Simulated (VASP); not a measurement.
Crystal: CeO.

```xyz
2
Lattice="0.0000 2.4260 2.4260 2.4260 0.0000 2.4260 2.4260 2.4260 0.0000" Properties=species:S:1:pos:R:3 pbc="T T T"
Ce    2.4260    2.4260    2.4260
O     0.0000    0.0000    0.0000
```

Base run:

* Program: VASP 6.6.1
* Functional: LDA
* Potentials or basis: VASP PAW LDA potentials, release 64 (Ce, O)
* Cutoff: 600 eV
* k mesh: 7 × 7 × 7
* Occupations: gaussian, width 0.05 eV
* Spin: collinear spin, ferromagnetic start
* Starting moments: [1.0, 0.0] μB
* Hubbard terms: Ce f U = 2.0 eV

Its results: pressure 5.2 GPa; net moment 0.13 μB per cell.

Question: After a change of settings the same cell gave: pressure 5.1 GPa; net moment 0.00 μB per cell. Which change was it?
A. moments at the start from [1.0, 0.0] to [0.86, -0.01]; fixed moment from none to 0.9 μB
B. spin from collinear spin, ferromagnetic start to collinear spin; moments at the start from [1.0, 0.0] to [0.15, -0.01]
C. moments at the start from [1.0, 0.0] to [0.77, -0.02]; fixed moment from none to 0.75 μB

Answer: B.

Caveats: the magnetic or orbital state may not be the lowest; the cell stands under pressure.

Run times: 4 timed runs behind this (LDA+U single point; inputs of 2 atoms) took 51 s to 2 min of wall time each, on one MPI rank of Intel Xeon (Emerald Rapids) or Intel Xeon 8481C. Launch command: `mpirun -np 1 vasp_std > vasp.out`. The hosts were shared, so the times are rough.
